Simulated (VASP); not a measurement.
# SiC (F-43m) in VASP: a series of runs

Runs on SiC. Level: PBE. Tasks: relaxation of cell and atoms.

Everything below comes from runs of VASP 6.6.1. Logs are shortened: lines on timing, memory, paths and dates and some standing lists are left out, and cuts for length are marked.

### 1 The cell of the first run

Symmetry: F-43m, No. 216, cubic system. Conventional cell: a = 3.731 Å, b = 3.731 Å, c = 3.731 Å, α = 90.00°, β = 90.00°, γ = 90.00°. Si (site symmetry -43m) has 4 C at 1.62 Å within 2.2 Å. C (site symmetry -43m) has 4 Si at 1.62 Å within 2.2 Å.

### 2 Relaxation of cell and atoms, PBE, target pressure 250 GPa, at which the enthalpy is minimised

The input, INCAR:

```
SYSTEM = SiC
  ALGO = Normal
  EDIFF = 1E-7
  EDIFFG = -0.004
  ENCUT = 600
  GGA = PE
  GGA_COMPAT = .FALSE.
  IBRION = 2
  ISIF = 3
  ISMEAR = 0
  LASPH = .TRUE.
  LCHARG = .FALSE.
  LREAL = .FALSE.
  LWAVE = .FALSE.
  NELM = 120
  NELMIN = 4
  NSW = 70
  PREC = Accurate
  PSTRESS = 2500.0
  SIGMA = 0.02
```

The input, KPOINTS:

```
k-points
0
G
  16 16 16
  0 0 0
```

The input, POSCAR:

```
SiC
1.0
    0.0000000000      1.8656852594      1.8656852594
    1.8656852594      0.0000000000      1.8656852594
    1.8656852594      1.8656852594      0.0000000000
Si C
1 1
Direct
    0.0000000000      0.0000000000      0.0000000000
    0.2500000000      0.2500000000      0.2500000000
```

Potentials or basis: VASP PAW PBE potentials, release 64 (Si, C).

Started as:

```console
$ cat potpaw_PBE.64/Si/POTCAR potpaw_PBE.64/C/POTCAR > POTCAR
$ mpirun -np 1 vasp_std > vasp.out
```

OUTCAR:

```text
SYSTEM = SiC
   EDIFF = 1E-7
   EDIFFG = -0.004
   ENCUT = 600
   GGA = PE
   IBRION = 2
   ISIF = 3
   ISMEAR = 0
   LASPH = .TRUE.
   LREAL = .FALSE.
   NELM = 120
   NELMIN = 4
   NSW = 70
   PREC = Accurate
   PSTRESS = 2500.0

 ion  position               nearest neighbor table
   1  0.000  0.000  0.000-   2 1.62   2 1.62   2 1.62   2 1.62
   2  0.250  0.250  0.250-   1 1.62   1 1.62   1 1.62   1 1.62

  LATTYP: Found a face centered cubic cell.
 ALAT       =     3.7313705188

  Lattice vectors:

 A1 = (   0.0000000000,   1.8656852594,   1.8656852594)
 A2 = (   1.8656852594,   0.0000000000,   1.8656852594)
 A3 = (   1.8656852594,   1.8656852594,   0.0000000000)

Analysis of symmetry for initial positions (statically):
=====================================================================
 Subroutine PRICEL returns:
 Original cell was already a primitive cell.

 Routine SETGRP: Setting up the symmetry group for a
 face centered cubic supercell.

 Subroutine GETGRP returns: Found 24 space group operations
 (whereof 24 operations were pure point group operations)
 out of a pool of 48 trial point group operations.

The static configuration has the point symmetry T_d .

Analysis of symmetry for dynamics (positions and initial velocities):
=====================================================================
 Subroutine PRICEL returns:
 Original cell was already a primitive cell.

 Routine SETGRP: Setting up the symmetry group for a
 face centered cubic supercell.

 Subroutine GETGRP returns: Found 24 space group operations
 (whereof 24 operations were pure point group operations)
 out of a pool of 48 trial point group operations.

The dynamic configuration has the point symmetry T_d .

 Subroutine INISYM returns: Found 24 space group operations
 (whereof 24 operations are pure point group operations),
 and found     1 'primitive' translations

----------------------------------------------------------------------------------------

                                     Primitive cell

  volume of cell :      12.9881

  direct lattice vectors                    reciprocal lattice vectors
     0.000000000  1.865685259  1.865685259    -0.267998044  0.267998044  0.267998044
     1.865685259  0.000000000  1.865685259     0.267998044 -0.267998044  0.267998044
     1.865685259  1.865685259  0.000000000     0.267998044  0.267998044 -0.267998044
[... 90 lines left out ...]
   ISIF   =      3    stress and relaxation
   ISYM   =      2    0-nonsym 1-usesym 2-fastsym
   POTIM  = 0.5000    time-step for ionic-motion
   TEBEG  =    0.0;   TEEND  =   0.0 temperature during run
   PSTRESS= 2500.0 pullay stress
   NELECT =       8.0000    total number of electrons
   NUPDOWN=      -1.0000    fix difference up-down
   EMIN   =  10.00;   EMAX   =-10.00  energy-range for DOS
   EFERMI =   0.00;   METHOD = LEGACY
   ISMEAR =     0;   SIGMA  =   0.02  broadening in eV -4-tet -1-fermi 0-gaus
   EFERMI_NEDOS =   21; number of points for ismear=-14 and -15
   IALGO  =     38    algorithm
   IMIX   =      4    mixing-type and parameters
     AMIX     =   0.40;   BMIX     =  1.00
     AMIX_MAG =   1.60;   BMIX_MAG =  1.00
  volume/ion in A,a.u.               =       6.49        43.82
  Fermi-wavevector in a.u.,A,eV,Ry     =   1.392910  2.632219 26.398007  1.940199
  Thomas-Fermi vector in A             =   2.516607
   LORBIT       =      0    0 simple, 1 ext, 2 COOP (PROOUT), +10 PAW based schemes
   GGA     = PE    functional components
   LHFCALC =     F    Hartree Fock is set to
   AEXX    =    0.0000 exact exchange contribution
   IVDW    =     0    specifies the selected vdW correction
   LEPSILON=     F    determine dielectric tensor
   LRPA    =     F    only Hartree local field effects (RPA)
 conjugate gradient relaxation of ions
 non-spin polarized calculation
 Gauss-broadening in eV      SIGMA  =   0.02
  energy-cutoff  :      600.00
  volume of cell :       12.99
 maximum number of plane-waves:       448
 NGX is ok and might be reduce to    24

--------------------------------------- Ionic step        1  -------------------------------------------

 number of electron       8.0000000 magnetization

 Free energy of the ion-electron system (eV)
  ---------------------------------------------------
  ext. energy  EPLUGINS =         0.00000000
  ---------------------------------------------------
  free energy    TOTEN  =       -10.76738191 eV

  energy without entropy =      -10.76738191  energy(sigma->0) =      -10.76738191

------------------------ aborting loop because EDIFF is reached ----------------------------------------

  FORCE on cell =-STRESS in cart. coord.  units (eV):
  Direction    XX          YY          ZZ          XY          YZ          ZX
  --------------------------------------------------------------------------------------
  -------------------------------------------------------------------------------------
  Total       20.3027817     20.3027817     20.3027817     -0.0000000      0.0000000     -0.0000000
  in kB     2504.4997406   2504.4997406   2504.4997406     -0.0000000      0.0000000     -0.0000000
  external PRESSURE =       4.4997406 kB  Pullay stress =    2500.0000000 kB
[... 63 lines left out ...]
--------------------------------------- Ionic step        3  -------------------------------------------

 number of electron       8.0000000 magnetization

 Free energy of the ion-electron system (eV)
  ---------------------------------------------------
  ext. energy  EPLUGINS =         0.00000000
  ---------------------------------------------------
  free energy    TOTEN  =       -10.77635003 eV

  energy without entropy =      -10.77635003  energy(sigma->0) =      -10.77635003

 E-fermi :  14.4101     XC(G=0): -13.5146

 val. band max:       14.2568683275   @ k =  -0.0625   0.0625   0.0000
 cond. band min:      15.0334217707   @ k =   0.5000   0.5000   0.0000
 fundamental gap:      0.7765534433
 Fermi energy:        14.4100740325

 k-point     1 :       0.0000    0.0000    0.0000
  band No.  band energies     occupation
      1      -5.2547      2.00000
      2      14.2340      2.00000
      3      14.2340      2.00000
      4      14.2340      2.00000
      5      25.6891      0.00000
      6      25.6891      0.00000
      7      25.6891      0.00000
      8      26.2727      0.00000
[... 243 lines left out ...]
 k-point    24 :      -0.0625    0.0625    0.0000
  band No.  band energies     occupation
      1      -4.9668      2.00000
      2      13.2616      2.00000
      3      13.7452      2.00000
      4      14.2569      2.00000
      5      25.3269      0.00000
      6      25.8876      0.00000
      7      26.2350      0.00000
      8      26.9785      0.00000

 [... further k-points ...]
[... 5 lines left out ...]
  --------------------------------------------------------------------------------------
  -------------------------------------------------------------------------------------
  Total       20.2767772     20.2767772     20.2767772      0.0000000     -0.0000000     -0.0000000
  in kB     2500.1864439   2500.1864439   2500.1864439      0.0000000     -0.0000000     -0.0000000
  external PRESSURE =       0.1864439 kB  Pullay stress =    2500.0000000 kB
[... 21 lines left out ...]
  energy  without entropy=      -10.7763500328  energy(sigma->0) =      -10.77635003

  enthalpy is  TOTEN    =         9.4989150651 eV   P V=       20.2752650979

 reached required accuracy - stopping structural energy minimisation
```

OSZICAR:

```text
N       E                     dE             d eps       ncg     rms          rms(c)
DAV:   1     0.835316136455E+01    0.83532E+01   -0.51860E+03  2520   0.101E+03
DAV:   2    -0.141420724200E+02   -0.22495E+02   -0.21540E+02  3112   0.125E+02
[... 20 lines left out ...]
       N       E                     dE             d eps       ncg     rms          rms(c)
DAV:   1    -0.107763716048E+02    0.44370E-01   -0.11686E-03  2648   0.327E-01    0.518E-02
DAV:   2    -0.107763528918E+02    0.18713E-04   -0.38928E-05  2648   0.484E-02    0.298E-02
DAV:   3    -0.107763496228E+02    0.32690E-05   -0.11664E-05  2984   0.240E-02    0.566E-03
DAV:   4    -0.107763497421E+02   -0.11933E-06   -0.54003E-07  2752   0.603E-03    0.185E-03
DAV:   5    -0.107763499670E+02   -0.22485E-06   -0.32363E-08  1192   0.155E-03    0.162E-03
DAV:   6    -0.107763500328E+02   -0.65879E-07   -0.41259E-09  1160   0.671E-04
   3 F= 0.94989151E+01 E0= 0.94989151E+01  d E =-.747999E-05
```

It took 31 s on 1 thread of Intel Xeon 8481C, shared host; peak memory 0.15 GiB.

Results:

```yaml
Free_energy: -10.7764 eV
Relaxed_volume: 6.50 Å³/atom
Relaxed_cell: a = 2.639 Å, b = 2.639 Å, c = 2.639 Å, α = 60.00°, β = 60.00°, γ = 60.00°
Space_group_after_relaxing_to_0.1_Å: F-43m (No. 216)
Energy_change_on_relaxing_the_run_minimises_the_enthalpy: -4.5 meV/atom
Ionic_steps: 3
Pressure_after_relaxing: 250.0 GPa
Band_gap_on_the_k_mesh: 0.78 eV (least direct gap 4.80 eV)
```

Step by step:
```tsv
step	energy change (eV)	largest force (eV/Å)	pressure (GPa)	volume (Å³)
1	0.0000	0.0000	250.45	12.99
2	-0.0534	0.0000	247.90	13.02
3	-0.0090	0.0000	250.02	12.99
```

Final structure:
```yaml
crystal:
  lattice:
    - [0.00000, 1.86596, 1.86596]
    - [1.86596, 0.00000, 1.86596]
    - [1.86596, 1.86596, 0.00000]
  atoms:
    - { symbol: Si, position: [0.00000, 0.00000, 0.00000] }
    - { symbol: C, position: [0.25000, 0.25000, 0.25000] }
```

Caveat: the cell is relaxed towards a set pressure, so the run minimises the enthalpy, not the energy; semilocal functionals underestimate gaps, and a narrow one can read as zero. A k mesh can miss the band edges.

### 3 Relaxation of cell and atoms, PBE, target pressure 250 GPa, at which the enthalpy is minimised

This run uses another cell than the first one, of 6.97 Å³/atom.

The input, INCAR:

```
  PREC = Accurate
  ENCUT = 600
  EDIFF = 1E-7
  ISMEAR = 0
  SIGMA = 0.02
  LREAL = F
  LASPH = T
  NELM = 120
  ALGO = Normal
  ISIF = 3
  LWAVE = F
  LCHARG = F
  GGA = PE
  IBRION = 2
  NSW = 70
  EDIFFG = -0.004
  PSTRESS = 2500.0
  GGA_COMPAT = F
  NELMIN = 4
```

The input, KPOINTS:

```
Automatic mesh
0
Gamma
  16 16 16
```

The input, POSCAR:

```
SiC
1.0
    0.0000000000      1.9104534096      1.9104534096
    1.9104534096      0.0000000000      1.9104534096
    1.9104534096      1.9104534096      0.0000000000
Si C
1 1
Direct
    0.0000000000      0.0000000000      0.0000000000
    0.2500000000      0.2500000000      0.2500000000
```

Potentials or basis: VASP PAW PBE potentials, release 64 (Si, C).

Started as:

```console
$ cat potpaw_PBE.64/Si/POTCAR potpaw_PBE.64/C/POTCAR > POTCAR
$ mpirun -np 1 vasp_std > vasp.out
```

Run time: 53 s. Hardware: 1 thread of Intel Xeon 8481C, shared host; peak memory 0.15 GiB.

Results (log left out):

| Item | Value |
| --- | --- |
| Free energy | -10.7776 eV |
| Relaxed volume | 6.50 Å³/atom |
| Relaxed cell | a = 2.639 Å, b = 2.639 Å, c = 2.639 Å, α = 60.00°, β = 60.00°, γ = 60.00° |
| Space group after relaxing (to 0.1 Å) | F-43m (No. 216) |
| Energy change on relaxing (the run minimises the enthalpy) | +646.3 meV/atom |
| Ionic steps | 5 |
| Pressure after relaxing | 250.0 GPa |
| Band gap on the k mesh | 0.78 eV (least direct gap 4.80 eV) |

Step by step:
```
step  energy change (eV)  largest force (eV/Å)  pressure (GPa)  volume (Å³)
   1              0.0000                0.0000          187.58        13.95
   2             12.5716                0.0000          802.00         9.15
   3              1.0629                0.0000          238.99        13.14
   4              1.2521                0.0000          248.06        13.02
   5              1.2927                0.0000          250.00        12.99
```

Final structure:
```
CELL_PARAMETERS angstrom
0.00000 1.86592 1.86592
1.86592 0.00000 1.86592
1.86592 1.86592 0.00000
ATOMIC_POSITIONS crystal
Si 0.00000 0.00000 0.00000
C 0.25000 0.25000 0.25000
```

Levels at points of the mesh, in eV from the valence-band top:
| k point | band 2 | band 3 | band 4 | band 5 | band 6 | band 7 |
| --- | --- | --- | --- | --- | --- | --- |
| (0.00, 0.00, 0.00) | -0.02 | -0.02 | -0.02 | 11.43 | 11.43 | 11.43 |
| (0.50, 0.00, 0.00) | -11.52 | -1.07 | -1.07 | 9.39 | 9.39 | 10.18 |
| (0.50, 0.50, 0.00) | -9.67 | -4.03 | -4.03 | 0.78 | 6.41 | 20.06 |

Caveat: the cell is relaxed towards a set pressure, so the run minimises the enthalpy, not the energy; semilocal functionals underestimate gaps, and a narrow one can read as zero.

### 4 Relaxation of cell and atoms, PBE, target pressure 125 GPa, at which the enthalpy is minimised

This run uses another cell than the first one, of 7.62 Å³/atom.

The input, INCAR:

```
ALGO     = Normal         # electronic algorithm
EDIFF    = 1E-7           # SCF threshold, eV
EDIFFG   = -0.004         # ionic threshold
ENCUT    = 600            # plane-wave cutoff, eV
GGA      = PE             # functional
GGA_COMPAT= F            
IBRION   = 2              # ionic algorithm
ISIF     = 3              # what is computed and relaxed
ISMEAR   = 0              # smearing method
LASPH    = T              # aspherical terms in the spheres
LCHARG   = F              # write CHGCAR
LREAL    = F              # projectors in reciprocal space
LWAVE    = F              # write WAVECAR
NELM     = 120            # most SCF steps
NELMIN   = 4            
NSW      = 70             # ionic steps
PREC     = Accurate       # precision mode
PSTRESS  = 1250.0       
SIGMA    = 0.02           # smearing width, eV
```

The input, KPOINTS:

```
k-points
0
Gamma
  16 16 16
```

The input, POSCAR:

```
SiC
1.0
    0.0000000000      1.9678252189      1.9678252189
    1.9678252189      0.0000000000      1.9678252189
    1.9678252189      1.9678252189      0.0000000000
Si C
1 1
Direct
    0.0000000000      0.0000000000      0.0000000000
    0.2500000000      0.2500000000      0.2500000000
```

Started as:

```console
$ cat potpaw_PBE.64/Si/POTCAR potpaw_PBE.64/C/POTCAR > POTCAR
$ mpirun -np 1 vasp_std > vasp.out
```

Run time: 30 s. Hardware: 1 thread of Intel Xeon 8481C, shared host; peak memory 0.15 GiB.

The run converged. Its results:

```yaml
Free_energy: -13.3163 eV
Relaxed_volume: 7.62 Å³/atom
Relaxed_cell: a = 2.783 Å, b = 2.783 Å, c = 2.783 Å, α = 60.00°, β = 60.00°, γ = 60.00°
Space_group_after_relaxing_to_0.1_Å: F-43m (No. 216)
Energy_change_on_relaxing_the_run_minimises_the_enthalpy: +2.0 meV/atom
Ionic_steps: 3
Pressure_after_relaxing: 125.0 GPa
Band_gap_on_the_k_mesh: 1.01 eV (least direct gap 4.76 eV)
```

The path:
```
step  energy change (eV)  largest force (eV/Å)  pressure (GPa)  volume (Å³)
   1              0.0000                0.0000          124.81        15.24
   2              0.0152                0.0000          125.60        15.22
   3              0.0040                0.0000          125.02        15.24
```

Final structure:
```
Si C
1.0
     0.00000    1.96761    1.96761
     1.96761    0.00000    1.96761
     1.96761    1.96761    0.00000
Si C
1 1
Direct
  0.00000 0.00000 0.00000
  0.25000 0.25000 0.25000
```

Levels at points of the mesh, in eV from the valence-band top:
```
           k point  band 2  band 3  band 4  band 5  band 6  band 7
(0.00, 0.00, 0.00)    0.00    0.00    0.00    9.81    9.81    9.81
(0.50, 0.00, 0.00)  -10.40   -1.08   -1.08    8.44    8.58    8.58
(0.50, 0.50, 0.00)   -8.93   -3.75   -3.75    1.01    5.57   17.87
```

Caveat: the cell is relaxed towards a set pressure, so the run minimises the enthalpy, not the energy.

### 5 Overview

```csv
cell,gap on the mesh (eV),pressure (GPa)
"relaxed to 250 GPa from a = 2.638 Å, angles 60.0°, 2 atoms",0.78,250.0
"relaxed to 250 GPa from a = 2.702 Å, angles 60.0°, 2 atoms",0.78,250.0
"relaxed to 125 GPa from a = 2.783 Å, angles 60.0°, 2 atoms",1.01,125.0
```

Alike in all rows: task relaxation of cell and atoms; level PBE; potentials or basis VASP PAW PBE potentials, release 64 (Si, C); no spin polarisation; k mesh 16 × 16 × 16; cutoff (eV) 600; smearing gaussian 0.02 eV.

Caveats: the cell is relaxed towards a set pressure, so the run minimises the enthalpy, not the energy; semilocal functionals underestimate gaps, and a narrow one can read as zero (at least some runs).

Absolute energies hang on the potentials; compare differences alone.
